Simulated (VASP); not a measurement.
The system is BeTe2.

```
Be Te
1.0
     3.51385    0.00000    0.00000
    -1.75692    3.04308    0.00000
     0.00000    0.00000    7.16808
Be Te
1 2
Direct
  0.33333 0.66667 0.00005
  0.33333 0.66667 0.33287
  0.00000 0.00000 0.82262
```

The cell was generated, and may not be a known phase.

| Property | Result |
| --- | --- |
| Program | VASP 6.6.1 |
| Task | relaxation of cell and atoms |
| Functional | PBE |
| Potentials or basis | VASP PAW PBE potentials, release 64 (Be, Te) |
| Cutoff | 600 eV |
| k mesh | 6 × 6 × 4 |
| Occupations | gaussian, width 0.1 eV |
| Spin | no spin polarisation |

At the start: pressure 1.5 GPa; volume 25.55 Å³/atom.

Task: How do energy, volume and symmetry change on relaxing?

Result: Over 13 steps the energy falls by 19.3 meV/atom and the volume is 28.51 Å³/atom (+11.6 %); space group P3m1 (No. 156, to 0.1 Å) before and after.

The path:
| step | energy change (eV) | largest force (eV/Å) | pressure (GPa) | volume (Å³) |
| --- | --- | --- | --- | --- |
| 1 | 0.0000 | 0.1964 | 1.50 | 76.65 |
| 2 | -0.0164 | 0.3070 | -0.24 | 79.34 |
| 3 | -0.0164 | 0.3039 | -0.21 | 79.29 |
| 4 | -0.0243 | 0.2488 | -0.13 | 79.58 |
| 5 | -0.0402 | 0.1768 | 0.18 | 80.42 |
| 6 | -0.0417 | 0.3892 | 1.04 | 82.07 |
| 7 | -0.0455 | 0.2623 | 0.66 | 81.39 |
| 8 | -0.0512 | 0.1799 | 0.32 | 82.61 |
| 9 | -0.0550 | 0.1558 | -0.22 | 84.75 |
| 10 | -0.0574 | 0.0592 | -0.07 | 85.15 |
| 11 | -0.0578 | 0.0464 | 0.02 | 85.38 |
| 12 | -0.0578 | 0.0485 | 0.03 | 85.39 |
| 13 | -0.0580 | 0.0254 | 0.01 | 85.53 |

Final structure:
```
Be Te
1.0
     3.53479    0.00000    0.00000
    -1.76740    3.06122    0.00000
     0.00000    0.00000    7.90386
Be Te
1 2
Direct
  0.33333 0.66667 0.00551
  0.33333 0.66667 0.30797
  0.00000 0.00000 0.84205
```

Caveat: this functional lacks dispersion, which binds layers or chains, so the pressure and a relaxed spacing across them are unreliable.

The PBE cell relaxation behind this (3 atoms in its input) took 4.3 min (wall time) on one MPI rank of Intel Xeon 8481C. Command: `mpirun -np 1 vasp_std > vasp.out`. The host was shared with other jobs, which can slow a run.
